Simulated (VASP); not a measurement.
# BN (P6_3/mmc) in VASP: further runs

Aim: see how the results for BN move with the level of theory and the settings. Levels: HSE06, PBE0. Tasks: single point.

Program: VASP 6.6.1. These are calculated values, not measurements. Logs are shortened: lines on timing, memory, paths and dates and some standing lists are left out, and cuts for length are marked.

### Step 1. The cell of the first run

Symmetry: P6_3/mmc, No. 194, hexagonal system. Conventional cell: a = 2.471 Å, b = 2.471 Å, c = 3.986 Å, α = 90.00°, β = 90.00°, γ = 120.00°. B (site symmetry -3m) has 6 N at 1.74 Å and 2 B at 1.99 Å within 2.3 Å. Within 2.3 Å of N (site symmetry -6m2) lie 6 B at 1.74 Å.

### Step 2. Single point, HSE06

The input, POSCAR:

```
BN
1.0
    2.4714684673      0.0000000000      0.0000000000
   -1.2357342337      2.1403544773      0.0000000000
    0.0000000000      0.0000000000      3.9859195141
B N
2 2
Direct
    0.0000000000      0.0000000000      0.0000000000
    0.0000000000      0.0000000000      0.5000000000
    0.3333333333      0.6666666667      0.2500000000
    0.6666666667      0.3333333333      0.7500000000
```

The input, INCAR.step1:

```
SYSTEM = BN
PREC = Accurate
ENCUT = 520
EDIFF = 1E-5
ISMEAR = -1
SIGMA = 0.02
LREAL = .FALSE.
LASPH = .TRUE.
NELM = 100
ALGO = Normal
ISIF = 2
LWAVE = .TRUE.
GGA = PE
NBANDS = 16
```

The input, INCAR.step2:

```
SYSTEM = BN
PREC = Accurate
ENCUT = 520
EDIFF = 1E-6
ISMEAR = -1
SIGMA = 0.02
LREAL = .FALSE.
LASPH = .TRUE.
NELM = 100
ALGO = Normal
ISIF = 2
LWAVE = .FALSE.
LCHARG = .TRUE.
GGA = PE
LHFCALC = .TRUE.
HFSCREEN = 0.2079
PRECFOCK = Normal
LELF = .TRUE.
LVHAR = .TRUE.
ISTART = 1
NBANDS = 16
```

The input, KPOINTS:

```
regular mesh
0
G
  9 9 4
  0 0 0
```

Potentials or basis: VASP PAW PBE potentials, release 64 (B, N).

Command:

```
cat potpaw_PBE.64/B/POTCAR potpaw_PBE.64/N/POTCAR > POTCAR
cp INCAR.step1 INCAR
mpirun -np 1 vasp_std > vasp.out
cp INCAR.step2 INCAR
mpirun -np 1 vasp_std > vasp.out
```

OUTCAR:

```text
SYSTEM = BN
   PREC = Accurate
   ENCUT = 520
   EDIFF = 1E-6
   ISMEAR = -1
   LREAL = .FALSE.
   LASPH = .TRUE.
   NELM = 100
   ISIF = 2
   GGA = PE
   LHFCALC = .TRUE.
   HFSCREEN = 0.2079
   PRECFOCK = Normal
   ISTART = 1

 ion  position               nearest neighbor table
   1  0.000  0.000  0.000-   3 1.74   4 1.74   3 1.74   4 1.74   4 1.74   3 1.74   2 1.99   2 1.99

   2  0.000  0.000  0.500-   3 1.74   4 1.74   3 1.74   4 1.74   4 1.74   3 1.74   1 1.99   1 1.99

   3  0.333  0.667  0.250-   1 1.74   2 1.74   1 1.74   2 1.74   1 1.74   2 1.74
   4  0.667  0.333  0.750-   1 1.74   2 1.74   1 1.74   2 1.74   1 1.74   2 1.74

  LATTYP: Found a hexagonal cell.
 ALAT       =     2.4714684673
 C/A-ratio  =     1.6127737686

  Lattice vectors:

 A1 = (   2.4714684673,   0.0000000000,   0.0000000000)
 A2 = (  -1.2357342337,   2.1403544773,   0.0000000000)
 A3 = (   0.0000000000,   0.0000000000,   3.9859195141)

Analysis of symmetry for initial positions (statically):
=====================================================================
 Subroutine PRICEL returns:
 Original cell was already a primitive cell.

 Routine SETGRP: Setting up the symmetry group for a
 hexagonal supercell.

 Subroutine GETGRP returns: Found 24 space group operations
 (whereof 12 operations were pure point group operations)
 out of a pool of 24 trial point group operations.

The static configuration has the point symmetry D_3d.
 The point group associated with its full space group is D_6h.

Analysis of symmetry for dynamics (positions and initial velocities):
=====================================================================
 Subroutine PRICEL returns:
 Original cell was already a primitive cell.

 Routine SETGRP: Setting up the symmetry group for a
 hexagonal supercell.

 Subroutine GETGRP returns: Found 24 space group operations
 (whereof 12 operations were pure point group operations)
 out of a pool of 24 trial point group operations.

The dynamic configuration has the point symmetry D_3d.
 The point group associated with its full space group is D_6h.

 Subroutine INISYM returns: Found 24 space group operations
 (whereof 12 operations are pure point group operations),
 and found     1 'primitive' translations

----------------------------------------------------------------------------------------

                                     Primitive cell

  volume of cell :      21.0848

  direct lattice vectors                    reciprocal lattice vectors
     2.471468467  0.000000000  0.000000000     0.404617746  0.233606164  0.000000000
    -1.235734234  2.140354477  0.000000000     0.000000000  0.467212329  0.000000000
     0.000000000  0.000000000  3.985919514     0.000000000  0.000000000  0.250883139

  length of vectors
     2.471468467  2.471468467  3.985919514     0.467212329  0.467212329  0.250883139

  position of ions in fractional coordinates (direct lattice)
     0.000000000  0.000000000  0.000000000
     0.000000000  0.000000000  0.500000000
     0.333333333  0.666666667  0.250000000
     0.666666667  0.333333333  0.750000000

  ion indices of the primitive-cell ions
   primitive index   ion index
                 1           1
                 2           2
                 3           3
                 4           4

----------------------------------------------------------------------------------------

 KPOINTS: regular mesh

Automatic generation of k-mesh.
 Grid dimensions read from file:
 generate k-points for:    9    9    4

 Generating k-lattice:

  Cartesian coordinates                     Fractional coordinates (reciprocal lattice)
     0.044957527  0.025956240  0.000000000     0.111111111 -0.000000000  0.000000000
     0.000000000  0.051912481  0.000000000     0.000000000  0.111111111  0.000000000
     0.000000000  0.000000000  0.062720785     0.000000000  0.000000000  0.250000000

  Length of vectors
     0.051912481  0.051912481  0.062720785

  Shift w.r.t. Gamma in fractional coordinates (k-lattice)
     0.000000000  0.000000000  0.000000000

 Subroutine IBZKPT returns following result:
 ===========================================

 Found     36 irreducible k-points:

 Following reciprocal coordinates:
            Coordinates               Weight
  0.000000  0.000000  0.000000      1.000000
  0.111111  0.000000  0.000000      6.000000
  0.222222 -0.000000  0.000000      6.000000
  0.333333  0.000000  0.000000      6.000000
  0.444444 -0.000000  0.000000      6.000000
  0.111111  0.111111  0.000000      6.000000
[... 16 lines left out ...]
  0.333333  0.222222  0.250000     24.000000
  0.333333  0.333333  0.250000      4.000000
 [... further k-points ...]
   k-points           NKPTS =     36   k-points in BZ     NKDIM =    324   number of bands    NBANDS=     16
   number of dos      NEDOS =    301   number of ions     NIONS =      4
   total plane-waves  NPLWV =   9720
   dimension x,y,z NGX =    18 NGY =   18 NGZ =   30
   dimension x,y,z NGXF=    36 NGYF=   36 NGZF=   60
   ions per type =               2   2
   NGX,Y,Z   is equivalent  to a cutoff of  12.11, 12.11, 12.51 a.u.
   NGXF,Y,Z  is equivalent  to a cutoff of  24.22, 24.22, 25.02 a.u.
 SYSTEM =  BN
   PREC   = accura    normal or accurate (medium, high low for compatibility)
   ISTART =      1    job   : 0-new  1-cont  2-samecut
   ICHARG =      0    charge: 1-file 2-atom 10-const
   ISPIN  =      1    spin polarized calculation?
   LNONCOLLINEAR =      F non collinear calculations
   LSORBIT =      F    spin-orbit coupling
   LASPH  =      T    aspherical Exc in radial PAW
   ENCUT  =  520.0 eV  38.22 Ry    6.18 a.u.   4.60  4.60  7.41*2*pi/ulx,y,z
   NELM   =    100;   NELMIN=  2; NELMDL=  0     # of ELM steps
   EDIFF  = 0.1E-05   stopping-criterion for ELM
   LREAL  =      F    real-space projection
   EDIFFG = 0.1E-04   stopping-criterion for IOM
   NSW    =      0    number of steps for IOM
   IBRION =     -1    ionic relax: 0-MD 1-quasi-New 2-CG
   NFREE  =      0    steps in history (QN), initial steepest desc. (CG)
   ISIF   =      2    stress and relaxation
   ISYM   =      3    0-nonsym 1-usesym 2-fastsym
   POTIM  = 0.5000    time-step for ionic-motion
   TEBEG  =    0.0;   TEEND  =   0.0 temperature during run
   PSTRESS=    0.0 pullay stress
   NELECT =      16.0000    total number of electrons
   NUPDOWN=      -1.0000    fix difference up-down
   EMIN   =  10.00;   EMAX   =-10.00  energy-range for DOS
   EFERMI =   0.00;   METHOD = LEGACY
   ISMEAR =    -1;   SIGMA  =   0.02  broadening in eV -4-tet -1-fermi 0-gaus
   EFERMI_NEDOS =   21; number of points for ismear=-14 and -15
   IALGO  =     38    algorithm
   IMIX   =      1    mixing-type and parameters
     AMIX     =   0.40;   BMIX     =  1.00
     AMIX_MAG =   1.60;   BMIX_MAG =  1.00
  volume/ion in A,a.u.               =       5.27        35.57
  Fermi-wavevector in a.u.,A,eV,Ry     =   1.493224  2.821785 30.337167  2.229719
  Thomas-Fermi vector in A             =   2.605652
   LORBIT       =      0    0 simple, 1 ext, 2 COOP (PROOUT), +10 PAW based schemes
   GGA     = PE    functional components
   LHFCALC =     T    Hartree Fock is set to
   PRECFOCK=normal    Normal, Fast or Accurate (Low or Medium for compatibility)
   ENCUT4O =  -1.0   cutoff for four orbital integrals eV
   NKREDX  =     1    reduce k-point grid by
   NKREDY  =     1    reduce k-point grid by
   NKREDZ  =     1    reduce k-point grid by
   AEXX    =    0.2500 exact exchange contribution
   HFSCREEN=    0.2079 screening length (either q_TF or 0.3 A-1)
   HFSCREENC=   0.2079 screening length for correlation (either q_TF or 0.3 A-1)
   ENCUTFOCK=  -1.0 apply spherical cutoff to Coloumb kernel
   IVDW    =     0    specifies the selected vdW correction
   LEPSILON=     F    determine dielectric tensor
   LRPA    =     F    only Hartree local field effects (RPA)
 non-spin polarized calculation
  energy-cutoff  :      520.00
  volume of cell :       21.08
 maximum number of plane-waves:       578
  NGX = 14; NGY = 14; NGZ = 24

 number of electron      15.9999996 magnetization

 Free energy of the ion-electron system (eV)
  ---------------------------------------------------
  ext. energy  EPLUGINS =         0.00000000
  ---------------------------------------------------
  free energy    TOTEN  =       -33.14925701 eV

  energy without entropy =      -33.14925701  energy(sigma->0) =      -33.14925701

 E-fermi :  10.3081     XC(G=0): -11.1965

 val. band max:        9.7674226651   @ k =   0.2222  -0.0000   0.0000
 cond. band min:      12.4838064144   @ k =   0.3333   0.3333   0.0000
 fundamental gap:      2.7163837493
 Fermi energy:        10.3080858871

 k-point     1 :       0.0000    0.0000    0.0000
  band No.  band energies     occupation
      1     -14.9206      2.00000
      2      -9.3435      2.00000
      3      -3.8340      2.00000
      4       8.1717      2.00000
      5       8.1717      2.00000
      6       9.0766      2.00000
[... 8 lines left out ...]
     15      26.8613      0.00000
     16      27.6095      0.00000

 k-point     2 :       0.1111    0.0000    0.0000
  band No.  band energies     occupation
      1     -14.5877      2.00000
      2      -9.0334      2.00000
      3      -3.5332      2.00000
      4       5.9110      2.00000
      5       6.9537      2.00000
      6       8.3534      2.00000
[... 8 lines left out ...]
     15      25.9816      0.00000
     16      27.6211      0.00000

 k-point     3 :       0.2222   -0.0000    0.0000
  band No.  band energies     occupation
      1     -13.5995      2.00000
      2      -8.1518      2.00000
      3      -2.6470      2.00000
      4       2.1637      2.00000
      5       5.3811      2.00000
      6       5.8814      2.00000
[... 8 lines left out ...]
     15      24.6980      0.00000
     16      26.3528      0.00000
[... 362 lines left out ...]
 k-point    23 :       0.3333    0.2222    0.2500
  band No.  band energies     occupation
      1      -8.7408      2.00000
      2      -6.8712      2.00000
      3      -2.5865      2.00000
      4      -1.3944      2.00000
      5       0.3285      2.00000
      6       2.2800      2.00000
[... 8 lines left out ...]
     15      26.4011      0.00000
     16      27.0323      0.00000

 k-point    24 :       0.3333    0.3333    0.2500
  band No.  band energies     occupation
      1      -7.2846      2.00000
      2      -7.2846      2.00000
      3      -2.9231      2.00000
      4      -0.5907      2.00000
      5      -0.1009      2.00000
      6      -0.1009      2.00000
[... 8 lines left out ...]
     15      27.2488      0.00000
     16      27.2488      0.00000

 [... further k-points ...]

------------------------ aborting loop because EDIFF is reached ----------------------------------------

  FORCE on cell =-STRESS in cart. coord.  units (eV):
  Direction    XX          YY          ZZ          XY          YZ          ZX
  --------------------------------------------------------------------------------------
  -------------------------------------------------------------------------------------
  Total        0.0400187      0.0400187      0.0136952     -0.0000000      0.0000000     -0.0000000
  in kB        3.0409134      3.0409134      1.0406623     -0.0000000      0.0000000     -0.0000000
  external PRESSURE =       2.3741630 kB  Pullay stress =       0.0000000 kB

 VOLUME and BASIS-vectors are now :
 -----------------------------------------------------------------------------
  energy-cutoff  :      520.00
  volume of cell :       21.08
      direct lattice vectors                 reciprocal lattice vectors
     2.471468467  0.000000000  0.000000000     0.404617746  0.233606164  0.000000000
    -1.235734234  2.140354477  0.000000000     0.000000000  0.467212329  0.000000000
     0.000000000  0.000000000  3.985919514     0.000000000  0.000000000  0.250883139

 POSITION                                       TOTAL-FORCE (eV/Angst)
 -----------------------------------------------------------------------------------
      0.00000      0.00000      0.00000        -0.000000     -0.000000      0.000000
      0.00000      0.00000      1.99296        -0.000000     -0.000000      0.000000
     -0.00000      1.42690      0.99648         0.000000      0.000000     -0.000000
      1.23573      0.71345      2.98944         0.000000     -0.000000      0.000000
 -----------------------------------------------------------------------------------
    total drift:                                0.000002     -0.000000      0.000005

  FREE ENERGIE OF THE ION-ELECTRON SYSTEM (eV)
  ---------------------------------------------------
  free  energy   TOTEN  =       -33.1492570137 eV

  energy  without entropy=      -33.1492570137  energy(sigma->0) =      -33.14925701
```

Wall time 77 min (1 thread of Oxide Virtual Turin-like, shared host); peak memory 0.21 GiB.

Results:

```yaml
Free_energy: -33.1493 eV
Pressure: 0.2 GPa
Band_gap_on_the_k_mesh: 2.72 eV (least direct gap 6.90 eV)
```

Levels at points of the mesh, in eV from the valence-band top:
```csv
k point,band 4,band 5,band 6,band 7,band 8,band 9,band 10,band 11,band 12,band 13
"(0.00, 0.00, 0.00)",-1.60,-1.60,-0.69,-0.69,-0.32,7.54,10.22,10.22,10.25,10.51
"(0.00, 0.00, 0.50)",-6.81,-1.03,-1.03,-1.03,-1.03,8.94,8.94,9.52,9.52,9.52
```

Caveat: the PAW data sets were made with another functional, which shifts forces and pressure a little.

(Part 1 of 2 ends here.)
